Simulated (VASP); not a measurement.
# NaCl (Fm-3m) in VASP: further runs, part 2 of 2

VASP 6.6.1.

## (3) Relaxation of cell and atoms, PBEsol, target pressure 30 GPa, at which the enthalpy is minimised

INCAR reads:

```
  ALGO = Normal
  EDIFF = 1E-7
  EDIFFG = -0.004
  ENCUT = 500
  GGA = PS
  GGA_COMPAT = False
  IBRION = 2
  ISIF = 3
  ISMEAR = 0
  LASPH = True
  LCHARG = False
  LREAL = False
  LWAVE = False
  NELM = 120
  NELMIN = 4
  NSW = 70
  PREC = Accurate
  PSTRESS = 300.0
  SIGMA = 0.02
```

KPOINTS reads:

```
k-points
0
Gamma
  12 12 12
```

POSCAR reads:

```
NaCl
1.0
    0.0000000000      2.4306692509      2.4306692509
    2.4306692509      0.0000000000      2.4306692509
    2.4306692509      2.4306692509      0.0000000000
Na Cl
1 1
Direct
    0.0000000000      0.0000000000      0.0000000000
    0.5000000000      0.5000000000      0.5000000000
```

Potentials or basis: VASP PAW PBE potentials, release 64 (Na_pv, Cl).

Launch:

```
$ cat potpaw_PBE.64/Na_pv/POTCAR potpaw_PBE.64/Cl/POTCAR > POTCAR
$ mpirun -np 1 vasp_std > vasp.out
```

OUTCAR:

```text
EDIFF = 1E-7
   EDIFFG = -0.004
   ENCUT = 500
   GGA = PS
   IBRION = 2
   ISIF = 3
   ISMEAR = 0
   LASPH = True
   LREAL = False
   NELM = 120
   NELMIN = 4
   NSW = 70
   PREC = Accurate
   PSTRESS = 300.0

 ion  position               nearest neighbor table
   1  0.000  0.000  0.000-   2 2.43   2 2.43   2 2.43   2 2.43   2 2.43   2 2.43
   2  0.500  0.500  0.500-   1 2.43   1 2.43   1 2.43   1 2.43   1 2.43   1 2.43

  LATTYP: Found a face centered cubic cell.
 ALAT       =     4.8613385018

  Lattice vectors:

 A1 = (   0.0000000000,   2.4306692509,   2.4306692509)
 A2 = (   2.4306692509,   0.0000000000,   2.4306692509)
 A3 = (   2.4306692509,   2.4306692509,   0.0000000000)

Analysis of symmetry for initial positions (statically):
=====================================================================
 Subroutine PRICEL returns:
 Original cell was already a primitive cell.

 Routine SETGRP: Setting up the symmetry group for a
 face centered cubic supercell.

 Subroutine GETGRP returns: Found 48 space group operations
 (whereof 48 operations were pure point group operations)
 out of a pool of 48 trial point group operations.

The static configuration has the point symmetry O_h .

Analysis of symmetry for dynamics (positions and initial velocities):
=====================================================================
 Subroutine PRICEL returns:
 Original cell was already a primitive cell.

 Routine SETGRP: Setting up the symmetry group for a
 face centered cubic supercell.

 Subroutine GETGRP returns: Found 48 space group operations
 (whereof 48 operations were pure point group operations)
 out of a pool of 48 trial point group operations.

The dynamic configuration has the point symmetry O_h .

 Subroutine INISYM returns: Found 48 space group operations
 (whereof 48 operations are pure point group operations),
 and found     1 'primitive' translations
[... 129 lines left out ...]
  energy-cutoff  :      500.00
  volume of cell :       28.72
 maximum number of plane-waves:       745
 NGX is ok and might be reduce to    28

--------------------------------------- Ionic step        1  -------------------------------------------

 number of electron      14.0000007 magnetization

 Free energy of the ion-electron system (eV)
  ---------------------------------------------------
  ext. energy  EPLUGINS =         0.00000000
  ---------------------------------------------------
  free energy    TOTEN  =        -6.02720016 eV

  energy without entropy =       -6.02720016  energy(sigma->0) =       -6.02720016

------------------------ aborting loop because EDIFF is reached ----------------------------------------

  FORCE on cell =-STRESS in cart. coord.  units (eV):
  Direction    XX          YY          ZZ          XY          YZ          ZX
  --------------------------------------------------------------------------------------
  -------------------------------------------------------------------------------------
  Total        5.4486618      5.4486618      5.4486618     -0.0000000     -0.0000000      0.0000000
  in kB      303.9434834    303.9434834    303.9434834     -0.0000000     -0.0000000      0.0000000
  external PRESSURE =       3.9434834 kB  Pullay stress =     300.0000000 kB
[... 63 lines left out ...]
--------------------------------------- Ionic step        3  -------------------------------------------

 number of electron      14.0000008 magnetization

 Free energy of the ion-electron system (eV)
  ---------------------------------------------------
  ext. energy  EPLUGINS =         0.00000000
  ---------------------------------------------------
  free energy    TOTEN  =        -6.04211104 eV

  energy without entropy =       -6.04211104  energy(sigma->0) =       -6.04211104

 E-fermi :   2.8778     XC(G=0): -10.4372

 val. band max:        2.7293365083   @ k =   0.0000   0.0000   0.0000
 cond. band min:       9.6576057213   @ k =   0.5000   0.5000   0.0000
 fundamental gap:      6.9282692130
 Fermi energy:         2.8778335124

 k-point     1 :       0.0000    0.0000    0.0000
  band No.  band energies     occupation
      1     -17.6157      2.00000
      2     -17.6157      2.00000
      3     -17.6157      2.00000
      4     -11.4929      2.00000
      5       2.7293      2.00000
      6       2.7293      2.00000
      7       2.7293      2.00000
      8       9.9752      0.00000
      9      13.7624      0.00000
     10      13.7624      0.00000
     11      13.7624      0.00000
[... 309 lines left out ...]
 k-point    24 :      -0.4167    0.1667    0.0000
  band No.  band energies     occupation
      1     -17.8108      2.00000
      2     -17.6549      2.00000
      3     -17.6316      2.00000
      4     -10.2516      2.00000
      5      -0.7574      2.00000
      6       1.3473      2.00000
      7       1.9497      2.00000
      8      11.3243      0.00000
      9      13.6191      0.00000
     10      15.2291      0.00000
     11      15.9061      0.00000

 [... further k-points ...]

------------------------ aborting loop because EDIFF is reached ----------------------------------------

  FORCE on cell =-STRESS in cart. coord.  units (eV):
  Direction    XX          YY          ZZ          XY          YZ          ZX
  --------------------------------------------------------------------------------------
  -------------------------------------------------------------------------------------
  Total        5.3951862      5.3951862      5.3951862      0.0000000      0.0000000     -0.0000000
  in kB      300.1337049    300.1337049    300.1337049      0.0000000      0.0000000     -0.0000000
  external PRESSURE =       0.1337049 kB  Pullay stress =     300.0000000 kB
[... 21 lines left out ...]
  energy  without entropy=       -6.0421110429  energy(sigma->0) =       -6.04211104

  enthalpy is  TOTEN    =        -0.6493283462 eV   P V=        5.3927826968

 reached required accuracy - stopping structural energy minimisation
```

OSZICAR:

```text
N       E                     dE             d eps       ncg     rms          rms(c)
DAV:   1     0.101852530136E+03    0.10185E+03   -0.75330E+03  1595   0.141E+03
DAV:   2     0.268316405574E+00   -0.10158E+03   -0.95359E+02  1767   0.325E+02
DAV:   3    -0.610143788109E+01   -0.63698E+01   -0.63326E+01  1907   0.804E+01
DAV:   4    -0.620605560417E+01   -0.10462E+00   -0.10452E+00  1901   0.105E+01
[... 22 lines left out ...]
DAV:   2    -0.604219287488E+01    0.32957E-03   -0.44770E-04  1743   0.297E-01    0.598E-02
DAV:   3    -0.604211513408E+01    0.77741E-04   -0.17851E-04  1806   0.183E-01    0.274E-02
DAV:   4    -0.604211139644E+01    0.37376E-05   -0.70806E-06  1815   0.315E-02    0.323E-03
DAV:   5    -0.604211101644E+01    0.37999E-06   -0.10150E-06  1755   0.890E-03    0.168E-03
DAV:   6    -0.604211104294E+01   -0.26501E-07   -0.22281E-08   858   0.223E-03
   3 F= -.64932835E+00 E0= -.64932835E+00  d E =-.968705E-04
```

It took 40 s on 1 thread of Intel Xeon 8481C, shared host; peak memory 0.16 GiB.

Results:

* Free energy: -6.0421 eV
* Relaxed volume: 14.40 Å³/atom
* Relaxed cell: a = 3.441 Å, b = 3.441 Å, c = 3.441 Å, α = 60.00°, β = 60.00°, γ = 60.00°
* Space group after relaxing (to 0.1 Å): Fm-3m (No. 225)
* Energy change on relaxing (the run minimises the enthalpy): -7.5 meV/atom
* Ionic steps: 3
* Pressure after relaxing: 30.0 GPa
* Band gap on the k mesh: 6.93 eV (least direct gap 7.25 eV)

Step by step:
| step | energy change (eV) | largest force (eV/Å) | pressure (GPa) | volume (Å³) |
| --- | --- | --- | --- | --- |
| 1 | 0.0000 | 0.0000 | 30.39 | 28.72 |
| 2 | -0.0276 | 0.0000 | 29.66 | 28.87 |
| 3 | -0.0149 | 0.0000 | 30.01 | 28.80 |

Final structure:
```xyz
2
Lattice="0.0000 2.4329 2.4329 2.4329 0.0000 2.4329 2.4329 2.4329 0.0000" Properties=species:S:1:pos:R:3 pbc="T T T"
Na    0.0000    0.0000    0.0000
Cl    2.4329    2.4329    2.4329
```

Caveat: the cell is relaxed towards a set pressure, so the run minimises the enthalpy, not the energy; the PAW data sets were made with another functional, which shifts forces and pressure a little. A k mesh can miss the band edges.
